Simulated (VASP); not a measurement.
# Fe (I4/mmm) in VASP: single point with PBEsol

Aim: the single point of Fe with PBEsol.

Everything below comes from runs of VASP 6.6.1. Logs are shortened: lines on timing, memory, paths and dates and some standing lists are left out, and cuts for length are marked.

## 1. The cell of the first run

It takes space group I4/mmm (No. 139, tetragonal). Conventional cell: a = 2.379 Å, b = 2.379 Å, c = 3.935 Å, α = 90.00°, β = 90.00°, γ = 90.00°. Within 3.1 Å of Fe (site symmetry 4/mmm) lie 12 Fe at 2.38 to 2.59 Å.

## 2. Single point, PBEsol, collinear spin, ferromagnetic start

Input file INCAR:

```
ALGO = Normal
EDIFF = 1E-6
ENCUT = 690
GGA = PS
GGA_COMPAT = False
ISIF = 2
ISMEAR = 0
ISPIN = 2
LASPH = True
LCHARG = False
LMAXMIX = 4
LORBIT = 11
LREAL = False
LWAVE = False
MAGMOM = 2.45
NBANDS = 18
NELM = 200
PREC = Accurate
SIGMA = 0.1
```

Input file KPOINTS:

```
k-points
0
Gamma
  24 24 24
```

Input file POSCAR:

```
Fe
1.0
   -1.1897023185      1.1897023185      1.9672858751
    1.1897023185     -1.1897023185      1.9672858751
    1.1897023185      1.1897023185     -1.9672858751
Fe
1
Direct
    0.0000000000      0.0000000000      0.0000000000
```

Potentials or basis: VASP PAW PBE potentials, release 64 (Fe_sv).

Started as:

```console
> cat potpaw_PBE.64/Fe_sv/POTCAR > POTCAR
> mpirun -np 1 vasp_std > vasp.out
```

OUTCAR:

```text
EDIFF = 1E-6
   ENCUT = 690
   GGA = PS
   ISIF = 2
   ISMEAR = 0
   ISPIN = 2
   LASPH = True
   LORBIT = 11
   LREAL = False
   NELM = 200
   PREC = Accurate

 ion  position               nearest neighbor table
   1  0.000  0.000  0.000-

  LATTYP: Found a body centered tetragonal cell.
 ALAT       =     2.3794046370
 C/A-ratio  =     1.6535950586

  Lattice vectors:

 A1 = (  -1.1897023185,   1.1897023185,   1.9672858751)
 A2 = (   1.1897023185,  -1.1897023185,   1.9672858751)
 A3 = (   1.1897023185,   1.1897023185,  -1.9672858751)

Analysis of symmetry for initial positions (statically):
=====================================================================
 Subroutine PRICEL returns:
 Original cell was already a primitive cell.

 Routine SETGRP: Setting up the symmetry group for a
 body centered tetragonal supercell.

 Subroutine GETGRP returns: Found 16 space group operations
 (whereof 16 operations were pure point group operations)
 out of a pool of 16 trial point group operations.

The static configuration has the point symmetry D_4h.

Analysis of symmetry for dynamics (positions and initial velocities):
=====================================================================
 Subroutine PRICEL returns:
 Original cell was already a primitive cell.

 Routine SETGRP: Setting up the symmetry group for a
 body centered tetragonal supercell.

 Subroutine GETGRP returns: Found 16 space group operations
 (whereof 16 operations were pure point group operations)
 out of a pool of 16 trial point group operations.

The dynamic configuration has the point symmetry D_4h.

Analysis of structural, dynamic, and magnetic symmetry:
=====================================================================
 Subroutine PRICEL returns:
 Original cell was already a primitive cell.

 Routine SETGRP: Setting up the symmetry group for a
 body centered tetragonal supercell.

 Subroutine GETGRP returns: Found 16 space group operations
 (whereof 16 operations were pure point group operations)
 out of a pool of 16 trial point group operations.

The overall configuration has the point symmetry D_4h.

 Subroutine INISYM returns: Found 16 space group operations
 (whereof 16 operations are pure point group operations),
 and found     1 'primitive' translations

----------------------------------------------------------------------------------------

                                     Primitive cell

  volume of cell :      11.1379

  direct lattice vectors                    reciprocal lattice vectors
    -1.189702318  1.189702318  1.967285875     0.000000000  0.420273200  0.254157266
     1.189702318 -1.189702318  1.967285875     0.420273200  0.000000000  0.254157266
     1.189702318  1.189702318 -1.967285875     0.420273200  0.420273200  0.000000000

  length of vectors
     2.588628387  2.588628387  2.588628387     0.491147105  0.491147105  0.594356059

  position of ions in fractional coordinates (direct lattice)
     0.000000000  0.000000000  0.000000000

  ion indices of the primitive-cell ions
   primitive index   ion index
                 1           1

----------------------------------------------------------------------------------------

 KPOINTS: k-points

Automatic generation of k-mesh.
 Grid dimensions read from file:
 generate k-points for:   24   24   24

 Generating k-lattice:

  Cartesian coordinates                     Fractional coordinates (reciprocal lattice)
     0.000000000  0.017511383  0.010589886     0.041666667  0.000000000  0.000000000
     0.017511383  0.000000000  0.010589886     0.000000000  0.041666667  0.000000000
     0.017511383  0.017511383  0.000000000     0.000000000  0.000000000  0.041666667

  Length of vectors
     0.020464463  0.020464463  0.024764836

  Shift w.r.t. Gamma in fractional coordinates (k-lattice)
     0.000000000  0.000000000  0.000000000

 Subroutine IBZKPT returns following result:
 ===========================================

 Found   1063 irreducible k-points:

 Following reciprocal coordinates:
            Coordinates               Weight
  0.000000  0.000000  0.000000      1.000000
  0.041667  0.000000 -0.000000      8.000000
  0.083333  0.000000 -0.000000      8.000000
  0.125000  0.000000  0.000000      8.000000
  0.166667  0.000000 -0.000000      8.000000
  0.208333  0.000000 -0.000000      8.000000
[... 16 lines left out ...]
  0.416667  0.041667 -0.000000     16.000000
  0.458333  0.041667  0.000000     16.000000
 [... further k-points ...]
   k-points           NKPTS =   1063   k-points in BZ     NKDIM =   1063   number of bands    NBANDS=     18
   number of dos      NEDOS =    301   number of ions     NIONS =      1
   total plane-waves  NPLWV =  13824
   dimension x,y,z NGX =    24 NGY =   24 NGZ =   24
   dimension x,y,z NGXF=    48 NGYF=   48 NGZF=   48
   ions per type =               1
   NGX,Y,Z   is equivalent  to a cutoff of  15.41, 15.41, 15.41 a.u.
   NGXF,Y,Z  is equivalent  to a cutoff of  30.83, 30.83, 30.83 a.u.
 SYSTEM =  unknown system
   PREC   = accura    normal or accurate (medium, high low for compatibility)
   ISTART =      0    job   : 0-new  1-cont  2-samecut
   ICHARG =      2    charge: 1-file 2-atom 10-const
   ISPIN  =      2    spin polarized calculation?
   LNONCOLLINEAR =      F non collinear calculations
   LSORBIT =      F    spin-orbit coupling
   LASPH  =      T    aspherical Exc in radial PAW
   ENCUT  =  690.0 eV  50.71 Ry    7.12 a.u.   5.54  5.54  5.54*2*pi/ulx,y,z
   NELM   =    200;   NELMIN=  2; NELMDL= -5     # of ELM steps
   EDIFF  = 0.1E-05   stopping-criterion for ELM
   LREAL  =      F    real-space projection
   EDIFFG = 0.1E-04   stopping-criterion for IOM
   NSW    =      0    number of steps for IOM
   IBRION =     -1    ionic relax: 0-MD 1-quasi-New 2-CG
   NFREE  =      0    steps in history (QN), initial steepest desc. (CG)
   ISIF   =      2    stress and relaxation
   ISYM   =      2    0-nonsym 1-usesym 2-fastsym
   POTIM  = 0.5000    time-step for ionic-motion
   TEBEG  =    0.0;   TEEND  =   0.0 temperature during run
   PSTRESS=    0.0 pullay stress
   NELECT =      16.0000    total number of electrons
   NUPDOWN=      -1.0000    fix difference up-down
   EMIN   =  10.00;   EMAX   =-10.00  energy-range for DOS
   EFERMI =   0.00;   METHOD = LEGACY
   ISMEAR =     0;   SIGMA  =   0.10  broadening in eV -4-tet -1-fermi 0-gaus
   EFERMI_NEDOS =   21; number of points for ismear=-14 and -15
   IALGO  =     38    algorithm
   IMIX   =      4    mixing-type and parameters
     AMIX     =   0.40;   BMIX     =  1.00
     AMIX_MAG =   1.60;   BMIX_MAG =  1.00
  volume/ion in A,a.u.               =      11.14        75.16
  Fermi-wavevector in a.u.,A,eV,Ry     =   1.847198  3.490698 46.424993  3.412141
  Thomas-Fermi vector in A             =   2.898082
   LORBIT       =     11    0 simple, 1 ext, 2 COOP (PROOUT), +10 PAW based schemes
   GGA     = PS    functional components
   LHFCALC =     F    Hartree Fock is set to
   AEXX    =    0.0000 exact exchange contribution
   IVDW    =     0    specifies the selected vdW correction
   LEPSILON=     F    determine dielectric tensor
   LRPA    =     F    only Hartree local field effects (RPA)
 spin polarized calculation
 Gauss-broadening in eV      SIGMA  =   0.10
  energy-cutoff  :      690.00
  volume of cell :       11.14
 maximum number of plane-waves:       475
 NGX is ok and might be reduce to    24

 number of electron      15.9999993 magnetization       2.2639978

 Free energy of the ion-electron system (eV)
  ---------------------------------------------------
  ext. energy  EPLUGINS =         0.00000000
  ---------------------------------------------------
  free energy    TOTEN  =        -8.90181962 eV

  energy without entropy =       -8.89744219  energy(sigma->0) =       -8.89963090

 E-fermi :  12.3587     XC(G=0): -14.0187

 val. band max:       12.3571000036   @ k =   0.4167   0.0417   0.0417
 cond. band min:      12.3590110569   @ k =   0.4583   0.2500   0.0417
 fundamental gap:      0.0019110532
 Fermi energy:        12.3587470895

 spin component 1

 k-point     1 :       0.0000    0.0000    0.0000
  band No.  band energies     occupation
      1     -75.5219      1.00000
      2     -41.4669      1.00000
      3     -41.3937      1.00000
      4     -41.3937      1.00000
      5       3.5701      1.00000
      6       9.3665      1.00000
[... 10 lines left out ...]
     17      42.9241      0.00000
     18      43.4648      0.00000

 k-point     2 :       0.0417    0.0000   -0.0000
  band No.  band energies     occupation
      1     -75.5204      1.00000
      2     -41.4694      1.00000
      3     -41.4013      1.00000
      4     -41.3940      1.00000
      5       3.6400      1.00000
      6       9.3823      1.00000
[... 10 lines left out ...]
     17      43.2520      0.00000
     18      44.0820      0.00000
[... 442 lines left out ...]
 k-point    24 :       0.4583    0.0417    0.0000
  band No.  band energies     occupation
      1     -75.4349      1.00000
      2     -41.8798      1.00000
      3     -41.5475      1.00000
      4     -41.4125      1.00000
      5       7.2848      1.00000
      6       9.4248      1.00000
[... 10 lines left out ...]
     17      47.6498      0.00000
     18      54.5421      0.00000

 [... further k-points ...]

 spin component 2

 k-point     1 :       0.0000    0.0000    0.0000
  band No.  band energies     occupation
      1     -72.8582      1.00000
      2     -38.8053      1.00000
      3     -38.8053      1.00000
      4     -38.7821      1.00000
      5       3.8741      1.00000
      6      11.0287      1.00000
[... 10 lines left out ...]
     17      43.0667      0.00000
     18      44.2289      0.00000

 k-point     2 :       0.0417    0.0000   -0.0000
  band No.  band energies     occupation
      1     -72.8566      1.00000
      2     -38.8140      1.00000
      3     -38.8056      1.00000
      4     -38.7845      1.00000
      5       3.9444      1.00000
      6      11.0445      1.00000
[... 10 lines left out ...]
     17      43.6786      0.00000
     18      44.7113      0.00000
[... 442 lines left out ...]
 k-point    24 :       0.4583    0.0417    0.0000
  band No.  band energies     occupation
      1     -72.7635      1.00000
      2     -39.3272      1.00000
      3     -38.8854      1.00000
      4     -38.8259      1.00000
      5       8.5485      1.00000
      6      11.3485      1.00000
[... 10 lines left out ...]
     17      48.1616      0.00000
     18      55.0368      0.00000

 [... further k-points ...]

------------------------ aborting loop because EDIFF is reached ----------------------------------------

  FORCE on cell =-STRESS in cart. coord.  units (eV):
  Direction    XX          YY          ZZ          XY          YZ          ZX
  --------------------------------------------------------------------------------------
  -------------------------------------------------------------------------------------
  Total       -0.1132390     -0.1132390     -0.1077207     -0.0000000     -0.0000000      0.0000000
  in kB      -16.2893031    -16.2893031    -15.4954980     -0.0000000     -0.0000000      0.0000000
  external PRESSURE =     -16.0247014 kB  Pullay stress =       0.0000000 kB

 VOLUME and BASIS-vectors are now :
 -----------------------------------------------------------------------------
  energy-cutoff  :      690.00
  volume of cell :       11.14
      direct lattice vectors                 reciprocal lattice vectors
    -1.189702318  1.189702318  1.967285875     0.000000000  0.420273200  0.254157266
     1.189702318 -1.189702318  1.967285875     0.420273200  0.000000000  0.254157266
     1.189702318  1.189702318 -1.967285875     0.420273200  0.420273200  0.000000000

 POSITION                                       TOTAL-FORCE (eV/Angst)
 -----------------------------------------------------------------------------------
      0.00000      0.00000      0.00000         0.000000     -0.000000      0.000000
 -----------------------------------------------------------------------------------
    total drift:                                0.000000      0.000000     -0.000000

  FREE ENERGIE OF THE ION-ELECTRON SYSTEM (eV)
  ---------------------------------------------------
  free  energy   TOTEN  =        -8.9018196230 eV

  energy  without entropy=       -8.8974421852  energy(sigma->0) =       -8.89963090

 total charge

# of ion       s       p       d       tot
------------------------------------------
    1        2.193   6.040   5.526  13.759

 magnetization (x)

# of ion       s       p       d       tot
------------------------------------------
    1       -0.002  -0.005   2.246   2.239
```

Run time: 3.2 min. Hardware: 1 thread of Intel Xeon 6975P-C (Granite Rapids), shared host; peak memory 0.53 GiB.

What came out:

- Free energy: -8.9018 eV
- Pressure: -1.6 GPa
- Net moment: 2.26 μB per cell
- Site moments: Fe +2.24 μB
- Valence electrons inside the program's atomic spheres: Fe 13.76

Caveat: the PAW data sets were made with another functional, which shifts forces and pressure a little.
